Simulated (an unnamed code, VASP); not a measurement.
**SbPt: VASP beside the unnamed code**

POSCAR

```
SbPt
1.0
    4.1743953477      0.0000000000      0.0000000000
   -2.0871976739      3.6151324165      0.0000000000
    0.0000000000      0.0000000000      5.0383440000
Sb Pt
2 2
Direct
    0.3333333333      0.6666666667      0.2500000000
    0.6666666667      0.3333333333      0.7500000000
    0.0000000000      0.0000000000      0.0000000000
    0.0000000000      0.0000000000      0.5000000000
```

INCAR.step1

```
SYSTEM = SbPt
PREC = Accurate
ENCUT = 520
ISMEAR = 0
SIGMA = 0.1
LREAL = .FALSE.
LASPH = .TRUE.
NELM = 100
NBANDS = 23
GGA = PE
ALGO = Normal
EDIFF = 1E-4
LWAVE = .TRUE.
LCHARG = .FALSE.
```

The input INCAR.step2:

```
SYSTEM = SbPt
PREC = Accurate
ENCUT = 520
EDIFF = 1E-7
ISMEAR = 0
SIGMA = 0.1
LREAL = .FALSE.
LASPH = .TRUE.
NELM = 100
ALGO = Normal
ISIF = 2
LWAVE = .FALSE.
LCHARG = .FALSE.
METAGGA = R2SCAN
LMIXTAU = .TRUE.
NBANDS = 23
ISTART = 1
```

The input KPOINTS:

```
Automatic mesh
0
G
  12 12 8
  0 0 0
```

Input for the unnamed code:

```yaml
crystal:
  lattice:
    - [4.1743953477, 0.0, 0.0]
    - [-2.0871976739, 3.6151324165, 0.0]
    - [0.0, 0.0, 5.038344]
  atoms:
    - { symbol: Sb, position: [0.3333333333, 0.6666666667, 0.25] }
    - { symbol: Sb, position: [0.6666666667, 0.3333333333, 0.75] }
    - { symbol: Pt, position: [0.0, 0.0, 0.0] }
    - { symbol: Pt, position: [0.0, 0.0, 0.5] }
basis:
  ecutwfc: 500
kpoints:
  mp_grid: { grid: [12, 12, 8] }
hamiltonian:
  xc: r2scan
scf:
  occupations: { method: gaussian, width: 0.1 }
output:
  forces: true
  stress: true
  eigenvalues: true
  populations: true
```

Alike in both runs: task single point; functional r2SCAN; k mesh 12 × 12 × 8; occupations gaussian, width 0.1 eV; no spin polarisation.

```csv
,VASP,unnamed code
version,VASP 6.6.1,unnamed code
potentials or method,"VASP PAW PBE potentials, release 64 (Sb, Pt)","scalar-relativistic, plane waves, PAW"
plane-wave cutoff (eV),520,500
valence electrons in the cell,30,66
```

The unnamed code gave:

```
gap on the k mesh at the Fermi level (eV)                     : none
pressure (GPa)                                                : 19.8
traceless stress, the component that is largest in VASP (GPa) : 16.86
```

**Question.** Estimate VASP's values.

**Answer.** gap on the k mesh at the Fermi level (eV): none; pressure (GPa): 19.9; traceless stress, the component that is largest in VASP (GPa): 17.12.

VASP's potentials were made for PBE, not for r2SCAN. A gap of «none» marks a metal or a gap that the smearing closes. The functional is the same, so the differences come from potentials, cutoffs and numerics. VASP's potentials hold 30 valence electrons a cell and the unnamed code's 66, so a difference there can come from the potentials and not from the codes.

Neither program's run includes spin-orbit coupling.
